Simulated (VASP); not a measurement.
A run of VASP 6.6.1:

INCAR

```
PREC = Accurate ; ENCUT = 500
EDIFF = 1E-7 ; ISMEAR = -1
SIGMA = 0.1 ; LREAL = False
LASPH = True ; NELM = 200
ALGO = Normal ; ISIF = 3
LWAVE = False ; LCHARG = False
GGA = PS ; IBRION = 2
NSW = 80 ; EDIFFG = -0.05
GGA_COMPAT = False ; NELMIN = 4
LMAXMIX = 6
```

File KPOINTS:

```
Automatic mesh
0
Gamma
  6 6 6
```

Contents of POSCAR:

```
LaTe
1.0
    3.9360920000      0.0000000000      0.0000000000
    0.0000000000      3.9360920000      0.0000000000
    0.0000000000      0.0000000000      3.9360920000
La Te
1 1
Direct
    0.0000000000      0.0000000000      0.0000000000
    0.5000000000      0.5000000000      0.5000000000
```

Potentials or basis: VASP PAW PBE potentials, release 64 (La, Te).

Run with:

```sh
$ cat potpaw_PBE.64/La/POTCAR potpaw_PBE.64/Te/POTCAR > POTCAR
$ mpirun -np 1 vasp_std > vasp.out
```

Hardware: 1 thread of Intel(R) Xeon(R) Processor (Emerald Rapids), on a shared host.

Problem. How long does it take, and how much memory?

Solution. It took 95 s on 1 thread of Intel(R) Xeon(R) Processor (Emerald Rapids) (shared host), peak memory 0.19 GiB. Counts: scf iterations 38, k points 20, ion steps 3.
